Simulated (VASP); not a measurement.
# Ge (I4_1/amd) in VASP: a series of runs

Runs on Ge. Level: PBEsol. Tasks: single point.

All numbers are computed with VASP 6.6.1; they aren't measurements. Logs are shortened: lines on timing, memory, paths and dates and some standing lists are left out, and cuts for length are marked.

## Step 1: The cell of the first run

The structure is tetragonal, space group I4_1/amd (No. 141). Conventional cell: a = 4.082 Å, b = 4.082 Å, c = 5.618 Å, α = 90.00°, β = 90.00°, γ = 90.00°. Ge (site symmetry -4m2) has 4 Ge at 2.48 Å within 3.3 Å.

## Step 2: Single point, PBEsol (strained cell)

The input, INCAR:

```
  PREC = Accurate
  ENCUT = 500
  EDIFF = 1E-6
  ISMEAR = 0
  SIGMA = 0.1
  LREAL = F
  LASPH = T
  NELM = 120
  ALGO = Normal
  ISIF = 2
  LWAVE = F
  LCHARG = F
  GGA = PS
  NBANDS = 21
  GGA_COMPAT = F
```

The input, KPOINTS:

```
regular mesh
0
Gamma
  10 10 10
```

The input, POSCAR:

```
Ge
1.0
    0.0000000000      2.8861091025      2.8089191638
    2.8861091025      0.0000000000      2.8089191638
    2.8861091025      2.8861091025      0.0000000000
Ge
2
Direct
    0.0000000000      0.0000000000      0.0000000000
    0.2500000000      0.2500000000      0.2500000000
```

Potentials or basis: VASP PAW PBE potentials, release 64 (Ge_d).

The run is started by

```console
> cat potpaw_PBE.64/Ge_d/POTCAR > POTCAR
> mpirun -np 1 vasp_std > vasp.out
```

OUTCAR:

```text
PREC = Accurate
   ENCUT = 500
   EDIFF = 1E-6
   ISMEAR = 0
   LREAL = F
   LASPH = T
   NELM = 120
   ISIF = 2
   GGA = PS

 ion  position               nearest neighbor table
   1  0.000  0.000  0.000-   2 2.48   2 2.48   2 2.48   2 2.48
   2  0.250  0.250  0.250-   1 2.48   1 2.48   1 2.48   1 2.48

  LATTYP: Found a body centered tetragonal cell.
 ALAT       =     4.0815746352
 C/A-ratio  =     1.3763899548

  Lattice vectors:

 A1 = (   0.0000000000,  -2.8861091025,  -2.8089191638)
 A2 = (   0.0000000000,   2.8861091025,  -2.8089191638)
 A3 = (   2.8861091025,   0.0000000000,   2.8089191638)

Analysis of symmetry for initial positions (statically):
=====================================================================
 Subroutine PRICEL returns:
 Original cell was already a primitive cell.

 Routine SETGRP: Setting up the symmetry group for a
 body centered tetragonal supercell.

 Subroutine GETGRP returns: Found 16 space group operations
 (whereof  8 operations were pure point group operations)
 out of a pool of 16 trial point group operations.

The static configuration has the point symmetry D_2d.
 The point group associated with its full space group is D_4h.

Analysis of symmetry for dynamics (positions and initial velocities):
=====================================================================
 Subroutine PRICEL returns:
 Original cell was already a primitive cell.

 Routine SETGRP: Setting up the symmetry group for a
 body centered tetragonal supercell.

 Subroutine GETGRP returns: Found 16 space group operations
 (whereof  8 operations were pure point group operations)
 out of a pool of 16 trial point group operations.

The dynamic configuration has the point symmetry D_2d.
 The point group associated with its full space group is D_4h.

 Subroutine INISYM returns: Found 16 space group operations
 (whereof  8 operations are pure point group operations),
 and found     1 'primitive' translations

----------------------------------------------------------------------------------------

                                     Primitive cell

  volume of cell :      46.7945

  direct lattice vectors                    reciprocal lattice vectors
     0.000000000  2.886109102  2.808919164    -0.173243624  0.173243624  0.178004411
     2.886109102  0.000000000  2.808919164     0.173243624 -0.173243624  0.178004411
     2.886109102  2.886109102  0.000000000     0.173243624  0.173243624 -0.178004411

  length of vectors
     4.027362986  4.027362986  4.081574635     0.302840348  0.302840348  0.302840348

  position of ions in fractional coordinates (direct lattice)
     0.000000000  0.000000000  0.000000000
     0.250000000  0.250000000  0.250000000

  ion indices of the primitive-cell ions
   primitive index   ion index
                 1           1
                 2           2

----------------------------------------------------------------------------------------

 KPOINTS: regular mesh

Automatic generation of k-mesh.
 Grid dimensions read from file:
 generate k-points for:   10   10   10

 Generating k-lattice:

  Cartesian coordinates                     Fractional coordinates (reciprocal lattice)
    -0.017324362  0.017324362  0.017800441     0.100000000  0.000000000  0.000000000
     0.017324362 -0.017324362  0.017800441     0.000000000  0.100000000  0.000000000
     0.017324362  0.017324362 -0.017800441    -0.000000000 -0.000000000  0.100000000

  Length of vectors
     0.030284035  0.030284035  0.030284035

  Shift w.r.t. Gamma in fractional coordinates (k-lattice)
     0.000000000  0.000000000  0.000000000

 Subroutine IBZKPT returns following result:
 ===========================================

 Found    102 irreducible k-points:

 Following reciprocal coordinates:
            Coordinates               Weight
  0.000000  0.000000  0.000000      1.000000
  0.100000 -0.000000  0.000000      8.000000
  0.200000 -0.000000  0.000000      8.000000
  0.300000  0.000000  0.000000      8.000000
  0.400000  0.000000  0.000000      8.000000
  0.500000  0.000000  0.000000      4.000000
[... 16 lines left out ...]
  0.300000  0.300000  0.000000      2.000000
  0.400000  0.300000  0.000000      8.000000
 [... further k-points ...]
   k-points           NKPTS =    102   k-points in BZ     NKDIM =    102   number of bands    NBANDS=     21
   number of dos      NEDOS =    301   number of ions     NIONS =      2
   total plane-waves  NPLWV =  27000
   dimension x,y,z NGX =    30 NGY =   30 NGZ =   30
   dimension x,y,z NGXF=    60 NGYF=   60 NGZF=   60
   ions per type =               2
   NGX,Y,Z   is equivalent  to a cutoff of  12.38, 12.38, 12.22 a.u.
   NGXF,Y,Z  is equivalent  to a cutoff of  24.77, 24.77, 24.44 a.u.
 SYSTEM =  unknown system
   PREC   = accura    normal or accurate (medium, high low for compatibility)
   ISTART =      0    job   : 0-new  1-cont  2-samecut
   ICHARG =      2    charge: 1-file 2-atom 10-const
   ISPIN  =      1    spin polarized calculation?
   LNONCOLLINEAR =      F non collinear calculations
   LSORBIT =      F    spin-orbit coupling
   LASPH  =      T    aspherical Exc in radial PAW
   ENCUT  =  500.0 eV  36.75 Ry    6.06 a.u.   7.34  7.34  7.44*2*pi/ulx,y,z
   NELM   =    120;   NELMIN=  2; NELMDL= -5     # of ELM steps
   EDIFF  = 0.1E-05   stopping-criterion for ELM
   LREAL  =      F    real-space projection
   EDIFFG = 0.1E-04   stopping-criterion for IOM
   NSW    =      0    number of steps for IOM
   IBRION =     -1    ionic relax: 0-MD 1-quasi-New 2-CG
   NFREE  =      0    steps in history (QN), initial steepest desc. (CG)
   ISIF   =      2    stress and relaxation
   ISYM   =      2    0-nonsym 1-usesym 2-fastsym
   POTIM  = 0.5000    time-step for ionic-motion
   TEBEG  =    0.0;   TEEND  =   0.0 temperature during run
   PSTRESS=    0.0 pullay stress
   NELECT =      28.0000    total number of electrons
   NUPDOWN=      -1.0000    fix difference up-down
   EMIN   =  10.00;   EMAX   =-10.00  energy-range for DOS
   EFERMI =   0.00;   METHOD = LEGACY
   ISMEAR =     0;   SIGMA  =   0.10  broadening in eV -4-tet -1-fermi 0-gaus
   EFERMI_NEDOS =   21; number of points for ismear=-14 and -15
   IALGO  =     38    algorithm
   IMIX   =      4    mixing-type and parameters
     AMIX     =   0.40;   BMIX     =  1.00
     AMIX_MAG =   1.60;   BMIX_MAG =  1.00
  volume/ion in A,a.u.               =      23.40       157.89
  Fermi-wavevector in a.u.,A,eV,Ry     =   1.379524  2.606922 25.893064  1.903087
  Thomas-Fermi vector in A             =   2.504486
   LORBIT       =      0    0 simple, 1 ext, 2 COOP (PROOUT), +10 PAW based schemes
   GGA     = PS    functional components
   LHFCALC =     F    Hartree Fock is set to
   AEXX    =    0.0000 exact exchange contribution
   IVDW    =     0    specifies the selected vdW correction
   LEPSILON=     F    determine dielectric tensor
   LRPA    =     F    only Hartree local field effects (RPA)
 non-spin polarized calculation
 Gauss-broadening in eV      SIGMA  =   0.10
  energy-cutoff  :      500.00
  volume of cell :       46.79
 maximum number of plane-waves:      1219
 NGX is ok and might be reduce to    30

 number of electron      28.0000004 magnetization

 Free energy of the ion-electron system (eV)
  ---------------------------------------------------
  ext. energy  EPLUGINS =         0.00000000
  ---------------------------------------------------
  free energy    TOTEN  =        -9.86103287 eV

  energy without entropy =       -9.86049990  energy(sigma->0) =       -9.86076638

 E-fermi :   4.5104     XC(G=0):  -9.9741

 val. band max:        4.4808910806   @ k =   0.0000   0.0000   0.0000
 cond. band min:       4.5590724610   @ k =   0.5000   0.0000   0.0000
 fundamental gap:      0.0781813803
 Fermi energy:         4.5104050725

 k-point     1 :       0.0000    0.0000    0.0000
  band No.  band energies     occupation
      1     -20.1757      2.00000
      2     -20.1697      2.00000
      3     -20.1697      2.00000
      4     -20.1386      2.00000
      5     -20.1367      2.00000
      6     -19.9468      2.00000
[... 13 lines left out ...]
     20      13.6740      0.00000
     21      14.1743      0.00000

 k-point     2 :       0.1000   -0.0000    0.0000
  band No.  band energies     occupation
      1     -20.1794      2.00000
      2     -20.1750      2.00000
      3     -20.1698      2.00000
      4     -20.1310      2.00000
      5     -20.1297      2.00000
      6     -19.9542      2.00000
[... 13 lines left out ...]
     20      13.0213      0.00000
     21      13.3794      0.00000

 k-point     3 :       0.2000   -0.0000    0.0000
  band No.  band energies     occupation
      1     -20.1874      2.00000
      2     -20.1828      2.00000
      3     -20.1663      2.00000
      4     -20.1177      2.00000
      5     -20.1169      2.00000
      6     -19.9659      2.00000
[... 13 lines left out ...]
     20      12.6055      0.00000
     21      12.8618      0.00000

 k-point     4 :       0.3000    0.0000    0.0000
  band No.  band energies     occupation
      1     -20.1936      2.00000
      2     -20.1880      2.00000
      3     -20.1613      2.00000
      4     -20.1066      2.00000
      5     -20.1063      2.00000
      6     -19.9747      2.00000
[... 13 lines left out ...]
     20      13.0662      0.00000
     21      13.1186      0.00000

 k-point     5 :       0.4000    0.0000    0.0000
  band No.  band energies     occupation
      1     -20.1968      2.00000
      2     -20.1903      2.00000
      3     -20.1572      2.00000
      4     -20.1005      2.00000
      5     -20.1004      2.00000
      6     -19.9793      2.00000
[... 13 lines left out ...]
     20      14.2223      0.00000
     21      14.3416      0.00000
[... 382 lines left out ...]
     20      13.4834      0.00000
     21      15.6894      0.00000

 k-point    22 :      -0.2000    0.2000    0.0000
  band No.  band energies     occupation
      1     -20.2022      2.00000
      2     -20.1961      2.00000
      3     -20.1489      2.00000
      4     -20.1060      2.00000
      5     -20.0864      2.00000
      6     -19.9925      2.00000
[... 13 lines left out ...]
     20      14.1682      0.00000
     21      14.5343      0.00000

 k-point    23 :       0.3000    0.3000    0.0000
  band No.  band energies     occupation
      1     -20.1896      2.00000
      2     -20.1896      2.00000
      3     -20.1686      2.00000
      4     -20.0934      2.00000
      5     -20.0607      2.00000
      6     -20.0385      2.00000
[... 13 lines left out ...]
     20      15.2358      0.00000
     21      15.6053      0.00000

 k-point    24 :       0.4000    0.3000    0.0000
  band No.  band energies     occupation
      1     -20.1997      2.00000
      2     -20.1936      2.00000
      3     -20.1521      2.00000
      4     -20.0792      2.00000
      5     -20.0548      2.00000
      6     -20.0453      2.00000
[... 13 lines left out ...]
     20      16.0335      0.00000
     21      16.0468      0.00000

 [... further k-points ...]
[... 5 lines left out ...]
  --------------------------------------------------------------------------------------
  -------------------------------------------------------------------------------------
  Total       -0.7472396     -0.7472396     -0.2264214      0.0000000     -0.0000000      0.0000000
  in kB      -25.5844284    -25.5844284     -7.7523484      0.0000000     -0.0000000      0.0000000
  external PRESSURE =     -19.6404017 kB  Pullay stress =       0.0000000 kB

 VOLUME and BASIS-vectors are now :
 -----------------------------------------------------------------------------
  energy-cutoff  :      500.00
  volume of cell :       46.79
      direct lattice vectors                 reciprocal lattice vectors
     0.000000000  2.886109102  2.808919164    -0.173243624  0.173243624  0.178004411
     2.886109102  0.000000000  2.808919164     0.173243624 -0.173243624  0.178004411
     2.886109102  2.886109102  0.000000000     0.173243624  0.173243624 -0.178004411

 POSITION                                       TOTAL-FORCE (eV/Angst)
 -----------------------------------------------------------------------------------
      0.00000      0.00000      0.00000         0.000000      0.000000      0.000000
      1.44305      1.44305      1.40446        -0.000000     -0.000000      0.000000
 -----------------------------------------------------------------------------------
    total drift:                                0.000000      0.000000      0.000000

  FREE ENERGIE OF THE ION-ELECTRON SYSTEM (eV)
  ---------------------------------------------------
  free  energy   TOTEN  =        -9.8610328698 eV

  energy  without entropy=       -9.8604998987  energy(sigma->0) =       -9.86076638
```

Run time: 85 s. Hardware: 1 thread of Intel Xeon (Emerald Rapids), shared host; peak memory 0.21 GiB.

Results:

* Free energy: -9.8610 eV
* Pressure: -2.0 GPa
* Band gap on the k mesh: 0.08 eV (least direct gap 0.20 eV)

Caveat: the cell differs from its parent crystal (strained cell); the PAW data sets were made with another functional, which shifts forces and pressure a little.

## Step 3: Single point, PBEsol (strained cell)

The input, INCAR:

```
ALGO = Normal
EDIFF = 1E-6
ENCUT = 500
GGA = PS
GGA_COMPAT = F
ISIF = 2
ISMEAR = 0
LASPH = T
LCHARG = F
LREAL = F
LWAVE = F
NBANDS = 21
NELM = 120
PREC = Accurate
SIGMA = 0.1
```

The input, KPOINTS:

```
k-points
0
Gamma
  10 10 10
```

The input, POSCAR:

```
Ge
1.0
    0.0000000000      2.8861091025      2.8031504932
    2.8861091025      0.0000000000      2.8031504932
    2.8861091025      2.8861091025      0.0000000000
Ge
2
Direct
    0.0000000000      0.0000000000      0.0000000000
    0.2500000000      0.2500000000      0.2500000000
```

Potentials or basis: VASP PAW PBE potentials, release 64 (Ge_d).

The run is started by

```console
> cat potpaw_PBE.64/Ge_d/POTCAR > POTCAR
> mpirun -np 1 vasp_std > vasp.out
```

Wall time 87 s (1 thread of Intel Xeon (Emerald Rapids), shared host); peak memory 0.21 GiB.

The run converged. Its results:

```yaml
Free_energy: -9.8612 eV
Pressure: -1.8 GPa
Band_gap_on_the_k_mesh: 0.09 eV (least direct gap 0.21 eV)
```

Stress tensor (GPa, compression positive):
```
-2.48  0.00  0.00
 0.00 -2.48  0.00
 0.00  0.00 -0.56
```

Levels at points of the mesh, in eV from the valence-band top:
| k point | band 10 | band 11 | band 12 | band 13 | band 14 | band 15 | band 16 | band 17 | band 18 | band 19 |
| --- | --- | --- | --- | --- | --- | --- | --- | --- | --- | --- |
| (0.00, 0.00, 0.00) | -24.41 | -12.49 | -0.22 | 0.00 | 0.00 | 0.21 | 2.50 | 2.64 | 2.64 | 6.22 |
| (0.50, 0.00, 0.00) | -24.38 | -10.47 | -7.42 | -1.41 | -1.17 | 0.09 | 3.68 | 3.87 | 7.03 | 10.24 |
| (0.50, 0.50, 0.00) | -24.38 | -8.63 | -8.63 | -3.04 | -3.04 | 0.63 | 0.63 | 9.32 | 9.32 | 11.34 |
| (0.50, 0.00, 0.50) | -24.37 | -8.76 | -8.76 | -2.84 | -2.84 | 0.85 | 0.85 | 9.25 | 9.25 | 11.18 |

Caveat: the cell differs from its parent crystal (strained cell); the PAW data sets were made with another functional, which shifts forces and pressure a little.
